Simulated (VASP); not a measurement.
The system is Sc2AlN2.

```
Sc Al N
1.0
     4.24690    0.00000    0.00000
    -2.12345    3.67792    0.00000
     0.00000    0.00000    4.82466
Sc Al N
2 1 2
Direct
  0.33333 0.66667 0.50000
  0.66667 0.33333 0.50000
  0.00000 0.00000 0.00000
  0.00000 0.00000 0.64551
  0.00000 0.00000 0.35449
```

The cell was generated, and may not be a known phase.

```yaml
Program: VASP 6.6.1
Task: relaxation of cell and atoms
Functional: PBE
Potentials_or_basis: VASP PAW PBE potentials, release 64 (Sc_sv, Al, N)
Cutoff: 600 eV
k_mesh: 4 × 4 × 4
Occupations: gaussian, width 0.2 eV
Spin: no spin polarisation
```

At the start: pressure 6.3 GPa; volume 15.07 Å³/atom.

How do energy, volume and symmetry change on relaxing?

Over 9 steps the energy falls by 59.1 meV/atom and the volume is 16.32 Å³/atom (+8.3 %); space group P6/mmm (No. 191, to 0.1 Å) before and after.

Step by step:
```
step  energy change (eV)  largest force (eV/Å)  pressure (GPa)  volume (Å³)
   1              0.0000                3.8262            6.33        75.36
   2              2.3676               26.2518           17.02        82.04
   3             -0.2214                1.5660            4.74        77.34
   4             -0.2313                0.5555            4.79        76.98
   5             -0.2851                0.4787           -0.93        82.07
   6             -0.2904                0.2766            0.27        80.83
   7             -0.2904                0.5669           -0.15        81.74
   8             -0.2931                0.1367            0.05        81.29
   9             -0.2954                0.0339           -0.12        81.59
```

Final structure:
```xyz
5
Lattice="4.3589 0.0000 0.0000 -2.1794 3.7749 0.0000 0.0000 0.0000 4.9586" Properties=species:S:1:pos:R:3 pbc="T T T"
Sc    0.0000    2.5166    2.4793
Sc    2.1794    1.2583    2.4793
Al    0.0000    0.0000    0.0000
N     0.0000    0.0000    3.1498
N     0.0000    0.0000    1.8088
```

Caveat: the k points lie up to 0.42 Å⁻¹ apart in the final cell, too coarse for converged energies and pressures of a metal; the relaxation stopped at a loose force limit of 0.08 eV/Å, so its end isn't a converged minimum.

Timing: the PBE cell relaxation behind this (5 atoms in its input) took 3.7 min of wall time on one MPI rank of Intel Xeon (Emerald Rapids). Command: `mpirun -np 1 vasp_std > vasp.out`. The host was shared, so the time is rough.
